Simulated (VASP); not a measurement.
## NaCaSc: single point with revPBE

The system is NaCaSc.

```xyz
6
Lattice="-0.0244 4.3340 0.0622 4.2693 -0.0244 -0.0074 2.1361 2.0404 -8.2419" Properties=species:S:1:pos:R:3 pbc="T T T"
Sc    0.0130    2.1162    0.0085
Sc    1.9151    4.3075   -0.0396
Ca    2.2450    2.0551   -2.9558
Ca    4.0930    4.2190   -5.3629
Na    2.2508    2.0312   -6.0989
Na    4.2766    4.3835   -2.0967
```

```yaml
Program: VASP 6.6.1
Task: single point
Functional: revPBE
Potentials_or_basis: VASP PAW PBE potentials, release 64 (Sc_sv, Ca_sv, Na_pv)
Cutoff: 520 eV
k_mesh: 4 × 4 × 2, shifted
Occupations: fermi-dirac, width 0.01 eV
Spin: no spin polarisation
```

The pressure is 10.5 GPa, the largest force is 1.601 eV/Å and the band gap on the k mesh is zero (band 28 reaches 3.41 eV, above the bottom of band 29 at 3.36 eV).

Forces in eV/Å, atoms in the order of the input:
```
Sc  -0.948  0.365  0.033
Sc   1.566 -0.217  0.252
Ca  -0.415  0.470  0.088
Ca   0.949 -0.124  0.123
Na  -0.976 -0.026  0.382
Na  -0.175 -0.468 -0.878
```

Stress tensor (GPa, compression positive):
```
 9.56 -0.06  0.59
-0.06 11.05 -0.47
 0.59 -0.47 10.85
```

Levels at points of the mesh, in eV from the Fermi level:
```tsv
k point	band 24	band 25	band 26	band 27	band 28	band 29	band 30	band 31	band 32	band 33
(0.12, 0.12, 0.00)	-2.70	-1.81	-1.19	-0.03	0.00	0.09	0.29	0.42	0.67	1.08
```

It took 2.9 min on 1 thread of AMD EPYC 7R43 64-Core Processor (Zen 3), on a shared host, peak memory 0.26 GiB.

Caveat: the k points lie up to 0.38 Å⁻¹ apart; the PAW data sets were made with another functional, which shifts forces and pressure a little.
